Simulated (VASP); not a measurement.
# ZnSe: single point with PBE

ZnSe:

```
Zn Se
1.0
     0.00000    2.80144    2.86592
     2.93040    0.00000    2.86592
     2.93040    2.80144    0.00000
Zn Se
1 1
Direct
  0.00000 0.00000 0.00000
  0.75000 0.75000 0.75000
```

This cell differs from its parent crystal: strain +0.0225 x Voigt [1, -1, 0, 0, 0, 0].

| Property | Result |
| --- | --- |
| Program | VASP 6.6.1 |
| Task | single point |
| Functional | PBE |
| Potentials or basis | VASP PAW PBE potentials, release 64 (Zn, Se) |
| Cutoff | 500 eV |
| k mesh | 8 × 8 × 8 |
| Occupations | gaussian, width 0.05 eV |
| Spin | no spin polarisation |

| Property | Result |
| --- | --- |
| Pressure | 0.2 GPa |
| Band gap on the k mesh | 1.07 eV |

Stress tensor (GPa, compression positive):
```
-0.56  0.00  0.00
 0.00  0.99  0.00
 0.00  0.00  0.30
```

Levels at points of the mesh, in eV from the valence-band top:
| k point | band 7 | band 8 | band 9 | band 10 | band 11 | band 12 |
| --- | --- | --- | --- | --- | --- | --- |
| (0.00, 0.00, 0.00) | -0.16 | -0.07 | 0.00 | 1.07 | 5.73 | 5.74 |
| (0.50, 0.00, 0.00) | -5.09 | -1.00 | -0.79 | 2.39 | 6.18 | 6.47 |
| (0.50, 0.50, 0.00) | -4.68 | -2.18 | -2.10 | 2.98 | 3.39 | 10.40 |
| (0.50, 0.00, 0.50) | -4.55 | -2.27 | -2.24 | 2.89 | 3.18 | 10.62 |
| (0.00, 0.50, 0.50) | -4.81 | -2.04 | -2.00 | 3.08 | 3.59 | 10.21 |

Wall time 51 s on 1 thread of Intel(R) Xeon(R) Platinum 8259CL CPU @ 2.50GHz (Skylake/Cascade Lake), on a shared host, peak memory 0.22 GiB.

Caveat: the cell differs from its parent crystal (strain +0.0225 x Voigt [1, -1, 0, 0, 0, 0]).
